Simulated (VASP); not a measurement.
Here is a VASP 6.6.1 calculation.

INCAR

```
ALGO     = Normal         # electronic algorithm
EDIFF    = 1E-6           # SCF threshold, eV
ENCUT    = 520            # plane-wave cutoff, eV
ISIF     = 2              # what is computed and relaxed
ISMEAR   = 0              # smearing method
LASPH    = True           # aspherical terms in the spheres
LCHARG   = True           # write CHGCAR
LELF     = True           # ELF
LREAL    = False          # projectors in reciprocal space
LVHAR    = True         
LWAVE    = False          # write WAVECAR
NBANDS   = 20             # bands
NELM     = 100            # most SCF steps
PREC     = Accurate       # precision mode
SIGMA    = 0.01           # smearing width, eV
```

The input KPOINTS:

```
k-points
0
Gamma
  3 3 1
```

File POSCAR:

```
Al2O3
1.0
    2.8499507907     -0.0041304878     -0.0009571202
   -1.4285409599      2.4740309093      0.0007106680
   -0.0030971423      0.0008649116      9.2545849533
Al O
2 3
Direct
    0.0182400758      0.0227454339      0.1470575918
    0.0019783599     -0.0054740696      0.8519844327
    0.3489249260      0.6878702032      0.2186604888
    0.6680761589      0.3421231832     -0.0008462793
    0.3343101835      0.6631336267      0.7813178489
```

Potentials or basis: VASP PAW LDA potentials, release 64 (Al, O).

Launch:

```sh
$ cat potpaw_LDA.64/Al/POTCAR potpaw_LDA.64/O/POTCAR > POTCAR
$ mpirun -np 1 vasp_std > vasp.out
```

What does it give for the pressure?

0.0 GPa.

What does it give for the largest force?

0.147 eV/Å.

Estimate the band gap on the k mesh.

5.03 eV, indirect (least direct gap 5.30 eV).

Stress tensor (GPa, compression positive):
```
 0.00 -0.52  0.02
-0.52 -0.48  0.07
 0.02  0.07  0.41
```

Caveat: the k points lie up to 0.85 Å⁻¹ apart. A hybrid or GW would open this gap; LDA tends to underestimate it.

Time and hardware: the LDA single point behind this (5 atoms in its input) took 5.2 s of wall time on one MPI rank of Intel Xeon 6975P-C (Granite Rapids). The host was shared with other jobs.
